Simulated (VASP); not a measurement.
# PtSe2 (P-3m1) in VASP: single point with HSE06

Aim: the single point of PtSe2 with HSE06.

All numbers are computed with VASP 6.6.1; they aren't measurements. Logs are shortened: lines on timing, memory, paths and dates and some standing lists are left out, and cuts for length are marked.

### 1 The cell of the first run

The structure is trigonal, space group P-3m1 (No. 164). The conventional cell has a = 3.580 Å, b = 3.580 Å, c = 5.816 Å, α = 90.00°, β = 90.00°, γ = 120.00°. Pt (site symmetry -3m) has 6 Se at 2.49 Å within 3.3 Å. Se (site symmetry 3m) has 3 Pt at 2.49 Å within 3.3 Å.

### 2 Single point, HSE06 (epitaxial xy strain -4.0%)

Contents of POSCAR:

```
PtSe2
1.0
    3.5795043541      0.0000000000      0.0000000000
   -1.7897521770      3.0999417036      0.0000000000
    0.0000000000      0.0000000000      5.8164888559
Pt Se
1 2
Direct
    0.0000000000      0.0000000000      0.0000000000
    0.3333333333      0.6666666667      0.2379399976
    0.6666666667      0.3333333333      0.7620600024
```

Contents of INCAR.step1:

```
PREC = Accurate
ENCUT = 520
EDIFF = 1E-5
ISMEAR = 0
SIGMA = 0.01
LREAL = False
LASPH = True
NELM = 100
ALGO = Normal
ISIF = 2
LWAVE = True
NBANDS = 18
GGA = PE
KPAR = 4
```

Contents of INCAR.step2:

```
PREC = Accurate
ENCUT = 520
EDIFF = 1E-7
ISMEAR = 0
SIGMA = 0.01
LREAL = False
LASPH = True
NELM = 100
ALGO = Normal
ISIF = 2
LWAVE = False
LCHARG = True
GGA = PE
LHFCALC = True
HFSCREEN = 0.2079
PRECFOCK = Normal
LVHAR = True
NBANDS = 18
ISTART = 1
KPAR = 4
```

Contents of KPOINTS:

```
regular mesh
0
Gamma
  6 6 4
```

Potentials or basis: VASP PAW PBE potentials, release 64 (Pt, Se).

Launch:

```
$ cat potpaw_PBE.64/Pt/POTCAR potpaw_PBE.64/Se/POTCAR > POTCAR
$ cp INCAR.step1 INCAR
$ mpirun -np 4 vasp_std > vasp.out
$ cp INCAR.step2 INCAR
$ mpirun -np 4 vasp_std > vasp.out
```

OUTCAR:

```text
PREC = Accurate
   ENCUT = 520
   EDIFF = 1E-7
   ISMEAR = 0
   LREAL = False
   LASPH = True
   NELM = 100
   ISIF = 2
   GGA = PE
   LHFCALC = True
   HFSCREEN = 0.2079
   PRECFOCK = Normal
   ISTART = 1

 ion  position               nearest neighbor table
   1  0.000  0.000  0.000-   2 2.49   3 2.49   2 2.49   3 2.49   3 2.49   2 2.49
   2  0.333  0.667  0.238-   1 2.49   1 2.49   1 2.49
   3  0.667  0.333  0.762-   1 2.49   1 2.49   1 2.49

  LATTYP: Found a hexagonal cell.
 ALAT       =     3.5795043541
 C/A-ratio  =     1.6249425285

  Lattice vectors:

 A1 = (   3.5795043541,   0.0000000000,   0.0000000000)
 A2 = (  -1.7897521770,   3.0999417036,   0.0000000000)
 A3 = (   0.0000000000,   0.0000000000,   5.8164888559)

Analysis of symmetry for initial positions (statically):
=====================================================================
 Subroutine PRICEL returns:
 Original cell was already a primitive cell.

 Routine SETGRP: Setting up the symmetry group for a
 hexagonal supercell.

 Subroutine GETGRP returns: Found 12 space group operations
 (whereof 12 operations were pure point group operations)
 out of a pool of 24 trial point group operations.

The static configuration has the point symmetry D_3d.

Analysis of symmetry for dynamics (positions and initial velocities):
=====================================================================
 Subroutine PRICEL returns:
 Original cell was already a primitive cell.

 Routine SETGRP: Setting up the symmetry group for a
 hexagonal supercell.

 Subroutine GETGRP returns: Found 12 space group operations
 (whereof 12 operations were pure point group operations)
 out of a pool of 24 trial point group operations.

The dynamic configuration has the point symmetry D_3d.

 Subroutine INISYM returns: Found 12 space group operations
 (whereof 12 operations are pure point group operations),
 and found     1 'primitive' translations

----------------------------------------------------------------------------------------

                                     Primitive cell

  volume of cell :      64.5412

  direct lattice vectors                    reciprocal lattice vectors
[... 92 lines left out ...]
   IBRION =     -1    ionic relax: 0-MD 1-quasi-New 2-CG
   NFREE  =      0    steps in history (QN), initial steepest desc. (CG)
   ISIF   =      2    stress and relaxation
   ISYM   =      3    0-nonsym 1-usesym 2-fastsym
   POTIM  = 0.5000    time-step for ionic-motion
   TEBEG  =    0.0;   TEEND  =   0.0 temperature during run
   PSTRESS=    0.0 pullay stress
   NELECT =      22.0000    total number of electrons
   NUPDOWN=      -1.0000    fix difference up-down
   EMIN   =  10.00;   EMAX   =-10.00  energy-range for DOS
   EFERMI =   0.00;   METHOD = LEGACY
   ISMEAR =     0;   SIGMA  =   0.01  broadening in eV -4-tet -1-fermi 0-gaus
   EFERMI_NEDOS =   21; number of points for ismear=-14 and -15
   IALGO  =     38    algorithm
   IMIX   =      1    mixing-type and parameters
     AMIX     =   0.40;   BMIX     =  1.00
     AMIX_MAG =   1.60;   BMIX_MAG =  1.00
  volume/ion in A,a.u.               =      21.51       145.18
  Fermi-wavevector in a.u.,A,eV,Ry     =   1.143589  2.161070 17.793641  1.307796
  Thomas-Fermi vector in A             =   2.280284
   LORBIT       =      0    0 simple, 1 ext, 2 COOP (PROOUT), +10 PAW based schemes
   GGA     = PE    functional components
   LHFCALC =     T    Hartree Fock is set to
   PRECFOCK=normal    Normal, Fast or Accurate (Low or Medium for compatibility)
   ENCUT4O =  -1.0   cutoff for four orbital integrals eV
   NKREDX  =     1    reduce k-point grid by
   NKREDY  =     1    reduce k-point grid by
   NKREDZ  =     1    reduce k-point grid by
   AEXX    =    0.2500 exact exchange contribution
   HFSCREEN=    0.2079 screening length (either q_TF or 0.3 A-1)
   HFSCREENC=   0.2079 screening length for correlation (either q_TF or 0.3 A-1)
   ENCUTFOCK=  -1.0 apply spherical cutoff to Coloumb kernel
   IVDW    =     0    specifies the selected vdW correction
   LEPSILON=     F    determine dielectric tensor
   LRPA    =     F    only Hartree local field effects (RPA)
 non-spin polarized calculation
 Gauss-broadening in eV      SIGMA  =   0.01
  energy-cutoff  :      520.00
  volume of cell :       64.54
 maximum number of plane-waves:      1762
 NGX is ok and might be reduce to    28

 number of electron      21.9999998 magnetization

 Free energy of the ion-electron system (eV)
  ---------------------------------------------------
  ext. energy  EPLUGINS =         0.00000000
  ---------------------------------------------------
  free energy    TOTEN  =       -17.15495927 eV

  energy without entropy =      -17.15495927  energy(sigma->0) =      -17.15495927

 E-fermi :   5.0750     XC(G=0):  -8.4548

 val. band max:        4.9573923515   @ k =   0.0000   0.0000   0.0000
 cond. band min:       6.1582270148   @ k =   0.3333   0.3333   0.0000
 fundamental gap:      1.2008346633
 Fermi energy:         5.0750388532

 k-point     1 :       0.0000    0.0000    0.0000
  band No.  band energies     occupation
      1     -11.5237      2.00000
      2      -9.2295      2.00000
      3      -2.5744      2.00000
      4      -1.4357      2.00000
      5      -1.4357      2.00000
      6       0.5404      2.00000
[... 481 lines left out ...]
      5      -1.5903      2.00000
      6       0.2273      2.00000
[... 10 lines left out ...]
     17      13.6176      0.00000
     18      16.8353      0.00000

------------------------ aborting loop because EDIFF is reached ----------------------------------------

  FORCE on cell =-STRESS in cart. coord.  units (eV):
  Direction    XX          YY          ZZ          XY          YZ          ZX
  --------------------------------------------------------------------------------------
  -------------------------------------------------------------------------------------
  Total        2.3887653      2.3887653     -0.2166411      0.0000000     -0.0000000     -0.0000000
  in kB       59.2989132     59.2989132     -5.3779161      0.0000000     -0.0000000     -0.0000000
  external PRESSURE =      37.7399701 kB  Pullay stress =       0.0000000 kB

 VOLUME and BASIS-vectors are now :
 -----------------------------------------------------------------------------
  energy-cutoff  :      520.00
  volume of cell :       64.54
      direct lattice vectors                 reciprocal lattice vectors
     3.579504354  0.000000000  0.000000000     0.279368287  0.161293356  0.000000000
    -1.789752177  3.099941704  0.000000000     0.000000000  0.322586711  0.000000000
     0.000000000  0.000000000  5.816488856     0.000000000  0.000000000  0.171925026

 POSITION                                       TOTAL-FORCE (eV/Angst)
 -----------------------------------------------------------------------------------
      0.00000      0.00000      0.00000        -0.000000      0.000000      0.000000
     -0.00000      2.06663      1.38398         0.000000     -0.000000     -0.353435
      1.78975      1.03331      4.43251        -0.000000      0.000000      0.353435
 -----------------------------------------------------------------------------------
    total drift:                                0.000000     -0.000000     -0.000001

  FREE ENERGIE OF THE ION-ELECTRON SYSTEM (eV)
  ---------------------------------------------------
  free  energy   TOTEN  =       -17.1549592692 eV

  energy  without entropy=      -17.1549592692  energy(sigma->0) =      -17.15495927
```

OUTCAR.step1:

```text
PREC = Accurate
   ENCUT = 520
   EDIFF = 1E-5
   ISMEAR = 0
   LREAL = False
[... 728 lines left out ...]
      0.00000      0.00000      0.00000        -0.000000      0.000000      0.000000
     -0.00000      2.06663      1.38398         0.000000     -0.000000      0.199195
      1.78975      1.03331      4.43251        -0.000000      0.000000     -0.199195
 -----------------------------------------------------------------------------------
    total drift:                               -0.000000     -0.000000      0.000000

  FREE ENERGIE OF THE ION-ELECTRON SYSTEM (eV)
  ---------------------------------------------------
  free  energy   TOTEN  =       -14.0939535386 eV

  energy  without entropy=      -14.0939535386  energy(sigma->0) =      -14.09395354
```

Wall time 62 min (4 MPI ranks of Oxide Virtual Turin-like, shared host); peak memory 0.29 GiB.

Results:

```yaml
Free_energy: -17.1550 eV
Pressure: 3.8 GPa
Largest_force: 0.353 eV/Å
Band_gap_on_the_k_mesh: 1.20 eV (least direct gap 1.86 eV)
```

Forces in eV/Å, atoms in the order of the input:
```
Pt   0.000  0.000  0.000
Se   0.000  0.000 -0.353
Se   0.000  0.000  0.353
```

Levels at points of the mesh, in eV from the valence-band top:
| k point | band 8 | band 9 | band 10 | band 11 | band 12 | band 13 | band 14 | band 15 |
| --- | --- | --- | --- | --- | --- | --- | --- | --- |
| (0.00, 0.00, 0.00) | -3.13 | -0.30 | -0.30 | 0.00 | 2.95 | 2.95 | 5.66 | 5.70 |
| (0.50, 0.00, 0.00) | -3.63 | -3.33 | -3.02 | -2.56 | 2.03 | 3.17 | 5.90 | 6.71 |
| (0.00, 0.00, 0.50) | -2.79 | -2.05 | -0.47 | -0.47 | 3.33 | 3.33 | 6.13 | 7.76 |
| (0.50, 0.00, 0.50) | -3.73 | -3.24 | -2.26 | -1.80 | 2.47 | 3.02 | 5.01 | 5.88 |

Caveat: the cell differs from its parent crystal (epitaxial xy strain -4.0%); the stress differs along the axes, from -1 to 6 GPa; the PAW data sets were made with another functional, which shifts forces and pressure a little; spin-orbit coupling is left out, which moves the levels of the heavy elements; this functional lacks dispersion, which binds layers or chains, so the pressure and a relaxed spacing across them are unreliable. A k mesh can miss the band edges.
